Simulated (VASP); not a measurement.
Input of a VASP 6.6.1 run:

INCAR

```
SYSTEM = Fe
  PREC = Accurate
  ENCUT = 600
  EDIFF = 1E-6
  ISMEAR = -1
  SIGMA = 0.03
  LREAL = .FALSE.
  LASPH = .TRUE.
  NELM = 120
  ALGO = Normal
  ISIF = 2
  LWAVE = .FALSE.
  LCHARG = .FALSE.
  GGA = PE
  NBANDS = 10
  GGA_COMPAT = .FALSE.
```

Contents of KPOINTS:

```
regular mesh
0
G
  16 16 16
  0 0 0
```

The input POSCAR:

```
Fe
1.0
   -1.3807996972      1.3807996972      1.3807996972
    1.3807996972     -1.3807996972      1.3807996972
    1.3807996972      1.3807996972     -1.3807996972
Fe
1
Direct
    0.0000000000      0.0000000000      0.0000000000
```

Potentials or basis: VASP PAW PBE potentials, release 64 (Fe).

The run is started by

```console
$ cat potpaw_PBE.64/Fe/POTCAR > POTCAR
$ mpirun -np 1 vasp_std > vasp.out
```

(1) What does it give for the band gap on the k mesh?

(2) What does it give for the pressure?

Results:

(1) zero (band 4 reaches 7.72 eV, above the bottom of band 5 at 5.69 eV).

(2) -1.6 GPa.

Caveat: the run has no spin polarisation.

Timing: the PBE single point behind this took 17 s on one MPI rank of Intel Xeon 8259CL. The host was shared, so the time is rough.
